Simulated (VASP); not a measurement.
# CeO2: single point with r2SCAN

Crystal: CeO2.

```
Ce O
1.0
     0.00000    2.71868    2.71868
     2.71868    0.00000    2.71868
     2.71868    2.71868    0.00000
Ce O
1 2
Direct
  0.00000 0.00000 0.00000
  0.25000 0.25000 0.25000
  0.75000 0.75000 0.75000
```

* Program: VASP 6.6.1
* Task: single point
* Functional: r2SCAN
* Potentials or basis: VASP PAW PBE potentials, release 64 (Ce, O)
* Cutoff: 520 eV
* k mesh: 8 × 8 × 8
* Occupations: gaussian, width 0.005 eV
* Spin: no spin polarisation

```
Pressure               : -0.2 GPa
Band gap on the k mesh : 2.16 eV (least direct gap 2.29 eV)
```

Levels at points of the mesh, in eV from the valence-band top:
```csv
k point,band 10,band 11,band 12,band 13,band 14,band 15
"(0.00, 0.00, 0.00)",-0.60,-0.60,-0.60,2.57,2.57,2.57
"(0.50, 0.00, 0.00)",-1.20,-0.79,-0.79,2.16,2.39,2.39
"(0.50, 0.50, 0.00)",-0.80,-0.80,-0.61,2.30,2.31,2.31
```

Wall time 86 s on 1 thread of AMD EPYC 9R45 96-Core Processor (Zen 5), with other jobs on the host, peak memory 0.16 GiB.

Caveat: the PAW data sets were made with another functional, which shifts forces and pressure a little; spin-orbit coupling is left out, which moves the levels of the heavy elements. Spin polarisation is off, so any magnetic state and its effect on volume and gap are missing.
